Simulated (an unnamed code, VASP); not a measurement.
**One calculation of P, two programs**

```
P
1.0
     6.64505    0.00000    0.00000
     0.00000    8.33373    0.00000
     0.00000    0.00000   23.27275
P
16
Direct
  0.25000 0.46405 0.34375
  0.25000 0.96405 0.34375
  0.75000 0.46405 0.34375
  0.75000 0.96405 0.34375
  0.50000 0.28595 0.34375
  0.50000 0.78595 0.34375
  0.00000 0.28595 0.34375
  0.00000 0.78595 0.34375
  0.75025 0.03594 0.43609
  0.75044 0.53657 0.43626
  0.25020 0.03689 0.43593
  0.24945 0.53621 0.43631
  0.50046 0.21366 0.43594
  0.49977 0.71293 0.43601
  0.99977 0.21386 0.43641
  0.00008 0.71442 0.43635
```

Alike in both runs: task single point; functional PBE; dispersion D3(BJ); k mesh 3 × 3 × 1; occupations gaussian, width 0.1 eV; no spin polarisation.

|  | VASP | unnamed code |
| --- | --- | --- |
| version | VASP 6.6.1 | unnamed code |
| potentials or method | VASP PAW PBE potentials, release 64 (P) | scalar-relativistic, plane waves, PAW |
| plane-wave cutoff (eV) | 520 | 420 |
| valence electrons in the cell | 80 | 80 |

VASP gave:

```
gap on the k mesh at the Fermi level (eV) : 0.33
least direct gap on the mesh (eV)         : 0.41
rms of the force components (eV/Å)        : 0.066
```

Estimate the unnamed code's values.

gap on the k mesh at the Fermi level (eV): 0.31; least direct gap on the mesh (eV): 0.40; rms of the force components (eV/Å): 0.045.

Atom by atom the forces differ by 0.033 eV/Å (rms over components).

Cost of the runs:

|  | VASP | unnamed code |
| --- | --- | --- |
| wall time | not given | 9.6 s |
| run on | 1 core | 4 threads |
| processor | Intel Xeon Platinum 8259CL (Skylake/Cascade Lake) | Intel Xeon Platinum 8175M (Skylake/Cascade Lake) |
| launch command | `mpirun -np 1 vasp_std > vasp.out` | `dft run input.yaml --threads 4 --pin off --max-ram 10240MiB --backend cpu --events-out ev --progress --plain --runs-dir out` |

Each time is that of a single run on a shared host, so it is rough. A run may also have computed things that aren't shown. The unnamed code was a development build.
